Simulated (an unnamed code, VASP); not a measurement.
# Two plane-wave programs on AlCo

The input INCAR:

```
SYSTEM = AlCo
ALGO     = Fast           ! electronic algorithm
EDIFF    = 1E-7           ! SCF threshold, eV
EDIFFG   = -0.01          ! ionic threshold
ENCUT    = 600            ! plane-wave cutoff, eV
GGA      = PE             ! functional
IBRION   = 2              ! ionic algorithm
ISIF     = 3              ! what is computed and relaxed
ISMEAR   = 0              ! smearing method
ISPIN    = 2              ! spin polarisation
LASPH    = .True.         ! aspherical terms in the spheres
LCHARG   = .False.        ! write CHGCAR
LMAXMIX  = 4              ! l up to which the mixer works
LORBIT   = 11             ! projections on sites
LREAL    = .False.        ! projectors in reciprocal space
LWAVE    = .False.        ! write WAVECAR
MAGMOM   = 0 0.92         ! initial moments
NELM     = 150            ! most SCF steps
NSW      = 100            ! ionic steps
PREC     = Accurate       ! precision mode
SIGMA    = 0.1            ! smearing width, eV
```

The input KPOINTS:

```
k-points
0
Gamma
  24 24 14
  0 0 0
```

The input POSCAR:

```
AlCo
1.0
    2.7298654969      0.0000000000      0.0000000000
   -1.3649327484      2.3641328692      0.0000000000
    0.0000000000      0.0000000000      3.8172041189
Al Co
1 1
Direct
    0.6666666667      0.3333333333      0.0000000000
    0.0000000000      0.0000000000      0.5000000000
```

Input for the unnamed code:

```yaml
crystal:
  lattice:
    - [2.7298654969, 0.0, 0.0]
    - [-1.3649327484, 2.3641328692, 0.0]
    - [0.0, 0.0, 3.8172041189]
  atoms:
    - { symbol: Al, position: [0.6666666667, 0.3333333333, 0.0] }
    - { symbol: Co, position: [0.0, 0.0, 0.5], spin: 0.92 }
basis:
  ecutwfc: 420
kpoints:
  mp_grid: { grid: [24, 24, 14] }
hamiltonian:
  xc: pbe
scf:
  occupations: { method: gaussian, width: 0.1 }
output:
  forces: true
  stress: true
  eigenvalues: true
  populations: true
magnetization:
  spin_polarized: true
relax:
  adjacent_minimum: "off"
  f_tol: 0.01
  max_steps: 80
  cell: { stress_tol: 0.05 }
```

Alike in both runs: task relaxation of cell and atoms; functional PBE; k mesh 24 × 24 × 14; occupations gaussian, width 0.1 eV; collinear spin.

```csv
,VASP,unnamed code
version,VASP 6.6.1,unnamed code
potentials or method,"VASP PAW PBE potentials, release 64 (Al, Co)","scalar-relativistic, plane waves, PAW"
plane-wave cutoff (eV),600,420
valence electrons in the cell,12,20
```

```csv
,VASP,unnamed code,unnamed code less VASP
"gap on the k mesh at the Fermi level, each at its own relaxed structure (eV)",none,none,-
net moment per atom (μB),0.32,0.33,+0.006
size of the moment on the site where the two differ most (μB),0.70,0.73,+0.025
relaxed volume (Å³/atom),12.30,12.30,+0.003
relaxed length of the cell vector where the two differ most in proportion (Å),3.790,3.796,+0.0063
```

Site moments also hang on the region over which each program counts them. A gap of «none» marks a metal or a gap that the smearing closes. VASP's potentials hold 12 valence electrons a cell and the unnamed code's 20, so a difference there can come from the potentials and not from the codes.

Cost of the runs:

- unnamed code: 5.5 min of wall time on 1 thread of an Intel Xeon Platinum 8259CL (Skylake/Cascade Lake), started by `dft run input.yaml --threads 1 --pin off --max-ram 2560MiB --backend cpu --events-out ev --progress --plain --runs-dir out`.

Each time is that of a single run on a host shared with other jobs, which can slow it. The unnamed code's time covers its whole relaxation, of 5 steps. The unnamed code was a development build. These times show the scale of the cost.
